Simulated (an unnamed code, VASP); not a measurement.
**CrRe: VASP beside the unnamed code**

File POSCAR:

```
CrRe
1.0
    0.0000000000      2.4932210000      2.4932210000
    2.4932210000      0.0000000000      2.4932210000
    2.4932210000      2.4932210000      0.0000000000
Re Cr
1 1
Direct
    0.5000000000      0.5000000000      0.5000000000
    0.0000000000      0.0000000000      0.0000000000
```

Contents of INCAR.step1:

```
SYSTEM = CrRe
ALGO = Normal
EDIFF = 1E-5
ENCUT = 660
GGA = PE
GGA_COMPAT = .False.
ISMEAR = 0
LASPH = .True.
LCHARG = .False.
LREAL = .False.
LWAVE = .True.
NBANDS = 16
NELM = 120
PREC = Accurate
SIGMA = 0.0272
```

Contents of INCAR.step2:

```
SYSTEM = CrRe
ALGO = Normal
EDIFF = 1E-6
ENCUT = 660
GGA_COMPAT = .False.
ISIF = 2
ISMEAR = 0
ISTART = 1
LASPH = .True.
LCHARG = .False.
LMIXTAU = .True.
LREAL = .False.
LWAVE = .False.
METAGGA = R2SCAN
NBANDS = 16
NELM = 120
PREC = Accurate
SIGMA = 0.0272
```

The input KPOINTS:

```
k-points
0
Gamma
  12 12 12
  0 0 0
```

Input for the unnamed code:

```yaml
crystal:
  lattice:
    - [0.0, 2.493221, 2.493221]
    - [2.493221, 0.0, 2.493221]
    - [2.493221, 2.493221, 0.0]
  atoms:
    - { symbol: Re, position: [0.5, 0.5, 0.5] }
    - { symbol: Cr, position: [0.0, 0.0, 0.0] }
  symmetry: { tolerance: 0.0003 }
kpoints:
  mp_grid: { grid: [12, 12, 12], shift: [0, 0, 0] }
  band_path:
    path:
      - [0.0, 0.0, 0.0]
      - [0.5, 0.0, 0.5]
      - [0.625, 0.25, 0.625]
      - [0.375, 0.375, 0.75]
      - [0.0, 0.0, 0.0]
      - [0.5, 0.5, 0.5]
      - [0.5, 0.25, 0.75]
      - [0.5, 0.0, 0.5]
    npoints: 8
magnetization:
  spin_polarized: false
scf:
  occupations: { method: gaussian, width: 0.0272 }
  lower_state_search: "off"
  max_iter: 200
hamiltonian:
  pseudopotentials: { kind: paw }
  xc: r2scan
basis:
  ecutwfc: 500
  fft_grid_basis: typed
output:
  forces: true
  stress: true
  eigenvalues: true
  bader: true
  populations: true
  elf: true
  write_potential: true
  volumetric_format: npy
  dos:
    e_range: [-12, 8]
    de: 0.05
    projected: { site_lists: { Cr: [Cr], Re: [Re] } }
checkpoint:
  read: saved_state
```

Alike in both runs: task single point; functional r2SCAN; k mesh 12 × 12 × 12; occupations gaussian, width 0.0272 eV; no spin polarisation.

```csv
,VASP,unnamed code
version,VASP 6.6.1,unnamed code
potentials or method,"VASP PAW PBE potentials, release 64 (Re, Cr_pv)",PAW plane waves
plane-wave cutoff (eV),660,500
valence electrons in the cell,19,29
```

|  | VASP | unnamed code | unnamed code less VASP |
| --- | --- | --- | --- |
| pressure (GPa) | -13.1 | -13.3 | -0.19 |

VASP's potentials were made for PBE, not for r2SCAN. VASP's potentials hold 19 valence electrons a cell and the unnamed code's 29, so a difference there can come from the potentials and not from the codes.

Neither program's run includes spin-orbit coupling.
